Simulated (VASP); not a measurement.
Set up this calculation in VASP 6.6.1, as the native input.

| Item | Value |
| --- | --- |
| Task | single point |
| Functional | r2SCAN |
| Potentials or basis | VASP PAW PBE potentials, release 64 (Pd, O, Te) |
| Cutoff | 520 eV |
| k mesh | 12 × 12 × 1 |
| Occupations | fermi-dirac, width 0.02 eV |
| Spin | no spin polarisation |
| Dipole correction | yes |
| Further INCAR settings | ALGO = Normal; EDIFF = 1e-07; NBANDS = 18 |

System: TePdO, a slab with vacuum.

```xyz
3
Lattice="3.2559 0.0000 0.0000 -1.6279 2.8197 0.0000 0.0000 0.0000 30.0352" Properties=species:S:1:pos:R:3 pbc="T T T"
Pd    0.0000    1.8798    9.4224
O     1.6279    0.9399   10.3309
Te    1.6279    0.9399    7.2467
```

These files were run (other wordings do the same):

POSCAR

```
TePdO
1.0
    3.2558713627      0.0000000000      0.0000000000
   -1.6279356814      2.8196673116      0.0000000000
    0.0000000000      0.0000000000     30.0351639208
Pd O Te
1 1 1
Direct
    0.3333333333      0.6666666667      0.3137123846
    0.6666666667      0.3333333333      0.3439611657
    0.6666666667      0.3333333333      0.2412727671
```

INCAR.step1

```
SYSTEM = TePdO
  PREC = Accurate
  ENCUT = 520
  ISMEAR = -1
  SIGMA = 0.02
  LREAL = .FALSE.
  LASPH = .TRUE.
  NELM = 60
  LDIPOL = .TRUE.
  IDIPOL = 3
  DIPOL = 0.5 0.5 0.300
  NBANDS = 18
  GGA = PE
  ALGO = Normal
  EDIFF = 1E-4
  LWAVE = .TRUE.
  LCHARG = .FALSE.
```

INCAR.step2

```
SYSTEM = TePdO
  PREC = Accurate
  ENCUT = 520
  EDIFF = 1E-7
  ISMEAR = -1
  SIGMA = 0.02
  LREAL = .FALSE.
  LASPH = .TRUE.
  NELM = 60
  ALGO = Normal
  ISIF = 2
  LWAVE = .FALSE.
  LCHARG = .FALSE.
  LDIPOL = .TRUE.
  IDIPOL = 3
  DIPOL = 0.5 0.5 0.300
  METAGGA = R2SCAN
  LMIXTAU = .TRUE.
  NBANDS = 18
  ISTART = 1
```

KPOINTS

```
regular mesh
0
G
  12 12 1
  0 0 0
```

Potentials or basis: VASP PAW PBE potentials, release 64 (Pd, O, Te).

Launch:

```console
$ cat potpaw_PBE.64/Pd/POTCAR potpaw_PBE.64/O/POTCAR potpaw_PBE.64/Te/POTCAR > POTCAR
$ cp INCAR.step1 INCAR
$ mpirun -np 1 vasp_std > vasp.out
$ cp INCAR.step2 INCAR
$ mpirun -np 1 vasp_std > vasp.out
```

It gave:

The largest force is 0.022 eV/Å and the band gap on the k mesh is zero (bands 11 and 12 overlap by 1.11 eV).

Caveat: the PAW data sets were made with another functional, which shifts forces and pressure a little; spin-orbit coupling is left out, which moves the levels of the heavy elements.

Run time: 4.8 min on 1 thread of AMD EPYC 9R45 96-Core Processor (Zen 5), with other jobs on the host, peak memory 0.44 GiB.
